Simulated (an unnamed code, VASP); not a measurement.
# One calculation of MgO2, two programs

```
Mg O
1.0
    -2.21526    2.21526    2.73197
     2.21526   -2.21526    2.73197
     2.21526    2.21526   -2.73197
Mg O
2 4
Direct
  0.25000 0.25000 0.00000
  0.75000 0.75000 0.00000
  0.11967 0.61967 0.73935
  0.61967 0.88033 0.50000
  0.88033 0.38033 0.26065
  0.38033 0.11967 0.50000
```

Alike in both runs: functional PBE; k mesh 8 × 8 × 8; occupations gaussian, width 0.02 eV; no spin polarisation.

The unnamed code relaxed the structure, and its values are those at the end. VASP's run is a single point on that final structure, the one shown.

|  | VASP | unnamed code |
| --- | --- | --- |
| version | VASP 6.6.1 | unnamed code |
| potentials or method | VASP PAW PBE potentials, release 64 (Mg_sv, O), cutoff 600 eV | scalar-relativistic, plane waves, PAW |
| valence electrons in the cell | 44 | 44 |

|  | VASP | unnamed code | unnamed code less VASP |
| --- | --- | --- | --- |
| gap on the k mesh at the Fermi level (eV) | 2.70 | 2.72 | +0.022 |
| least direct gap on the mesh (eV) | 3.57 | 3.60 | +0.029 |
| rms of the force components (eV/Å) | 0.061 | 0.000 | -0.0610 |

Noted on VASP's run: the cutoff is short for stress, so the pressure is rough.

Time and hardware:

- unnamed code: 37 s of wall time on 1 thread of an AMD EPYC 7R43 (Zen 3), started by `dft run input.yaml --threads 1 --pin off --max-ram 2560MiB --backend cpu --events-out ev --progress --plain --runs-dir out`.

Each run was timed once on a shared host, so it is rough. The unnamed code's time covers its whole relaxation, of 6 steps. The unnamed code was a development build.
